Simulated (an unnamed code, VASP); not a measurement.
# Bi: VASP beside the unnamed code

```xyz
4
Lattice="5.1183 0.0000 0.0000 0.0000 4.5197 0.0000 0.0000 0.0000 29.3598" Properties=species:S:1:pos:R:3 pbc="T T T"
Bi    0.2461    0.0000   10.9767
Bi    2.3130    2.2598   10.9767
Bi    2.8052    2.2598    8.0233
Bi    4.8721    0.0000    8.0233
```

Alike in both runs: task single point; functional PBE; k mesh 3 × 3 × 1; no spin polarisation.

|  | VASP | unnamed code |
| --- | --- | --- |
| version | VASP 6.6.1 | unnamed code |
| potentials or method | VASP PAW PBE potentials, release 64 (Bi_d) | plane waves |
| plane-wave cutoff (eV) | 520 | 420 |
| occupations | gaussian, width 0.01 eV | fixed |
| valence electrons in the cell | 60 | 60 |

VASP gave:

- gap on the k mesh at the Fermi level (eV): 0.56
- rms of the force components (eV/Å): 0.225

Which values does the unnamed code return?

gap on the k mesh at the Fermi level (eV): 0.57; rms of the force components (eV/Å): 0.220.

Atom by atom the forces differ by 0.005 eV/Å (rms over components).

The k mesh is coarse, so the values compare programs but aren't converged. Neither program's run includes spin-orbit coupling.

Time and hardware:

|  | VASP | unnamed code |
| --- | --- | --- |
| wall time | not given | 4.4 s |
| run on | 1 core | 4 threads |
| processor | Intel Xeon 6975P-C (Granite Rapids) | Arm Neoverse N1 |
| launch command | `mpirun -np 1 vasp_std > vasp.out` | `dft run input.yaml --threads 4 --pin off --max-ram 4608MiB --backend cpu --events-out ev --progress --plain --runs-dir out` |

Each run was timed once on a host shared with other jobs, which can slow it. A time includes anything else that the run computed. The unnamed code was a development build.
